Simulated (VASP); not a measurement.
Write the native input for VASP 6.6.1 that does the following.

```yaml
Task: single point
Functional: PBE
Potentials_or_basis: VASP PAW PBE potentials, release 64 (Ca_sv, P, As)
Cutoff: 500 eV
k_mesh: 4 × 4 × 4
Occupations: gaussian, width 0.02 eV
Spin: no spin polarisation
Dipole_correction: no
Further_INCAR_settings: ALGO = Normal; EDIFF = 1e-06; NBANDS = 28
```

The structure of Ca3AsP lies in POSCAR:

```
Ca3AsP
1.0
    5.3699399514      0.0000000000      0.0000000000
    0.0000000000      5.3699399514      0.0000000000
    0.0000000000      0.0000000000      5.2625411524
Ca P As
3 1 1
Direct
    0.0000000000      0.5000000000      0.5000000000
    0.5000000000      0.0000000000      0.5000000000
    0.5000000000      0.5000000000      0.0000000000
    0.5000000000      0.5000000000      0.5000000000
    0.0000000000      0.0000000000      0.0000000000
```

These files were run (other wordings do the same):

INCAR

```
PREC = Accurate
ENCUT = 500
EDIFF = 1E-6
ISMEAR = 0
SIGMA = 0.02
LREAL = False
LASPH = True
NELM = 120
ALGO = Normal
ISIF = 2
LWAVE = False
LCHARG = False
GGA = PE
NBANDS = 28
GGA_COMPAT = False
```

KPOINTS

```
Automatic mesh
0
Gamma
  4 4 4
```

Potentials or basis: VASP PAW PBE potentials, release 64 (Ca_sv, P, As).

Launch:

```console
$ cat potpaw_PBE.64/Ca_sv/POTCAR potpaw_PBE.64/P/POTCAR potpaw_PBE.64/As/POTCAR > POTCAR
$ mpirun -np 1 vasp_std > vasp.out
```

Results of the run:

```json
{
 "Pressure": "0.0 GPa",
 "Band gap on the k mesh": "0.14 eV"
}
```

Caveat: semilocal functionals underestimate gaps, and a narrow one can read as zero.

It took 95 s on 1 thread of Intel(R) Xeon(R) Processor (Emerald Rapids), with other jobs on the host, peak memory 0.27 GiB.
